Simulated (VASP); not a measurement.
Input of a VASP 6.6.1 run:

Contents of INCAR:

```
ALGO = Normal
EDIFF = 1E-7
EDIFFG = -0.08
ENCUT = 500
GGA = PE
GGA_COMPAT = F
IBRION = 2
ISIF = 3
ISMEAR = 0
LASPH = T
LCHARG = F
LREAL = F
LWAVE = F
NELM = 120
NELMIN = 4
NSW = 36
PREC = Accurate
SIGMA = 0.2
```

KPOINTS

```
k-points
0
Gamma
  3 3 3
```

Contents of POSCAR:

```
ZnS7
1.0
    0.0000000000      4.5427225600      4.5427225600
    4.5427225600      0.0000000000      4.5427225600
    4.5427225600      4.5427225600      0.0000000000
Zn S
1 7
Direct
    0.2500000000      0.2500000000      0.2500000000
    0.1418821600      0.8581178400      0.8581178400
    0.8581178400      0.1418821600      0.1418821600
    0.8581178400      0.1418821600      0.8581178400
    0.1418821600      0.8581178400      0.1418821600
    0.8581178400      0.8581178400      0.1418821600
    0.1418821600      0.1418821600      0.8581178400
    0.7500000000      0.7500000000      0.7500000000
```

Potentials or basis: VASP PAW PBE potentials, release 64 (Zn, S).

Run with:

```bash
$ cat potpaw_PBE.64/Zn/POTCAR potpaw_PBE.64/S/POTCAR > POTCAR
$ mpirun -np 1 vasp_std > vasp.out
```

(1) What does it give for the relaxed cell?

(2) Predict the relaxed volume.

Answers

(1) a = 6.052 Å, b = 6.052 Å, c = 6.052 Å, α = 60.00°, β = 60.00°, γ = 60.00°.

(2) 19.59 Å³/atom.

Caveat: the k points lie up to 0.42 Å⁻¹ apart in the final cell, too coarse for converged energies and pressures of a metal; the volume moved by over 15 % at a fixed basis, so the end points are rough.

Time and hardware: the PBE cell relaxation behind this (8 atoms in its input) needed 16 min of wall time on one MPI rank of Intel Xeon (Emerald Rapids). The host was shared with other jobs.
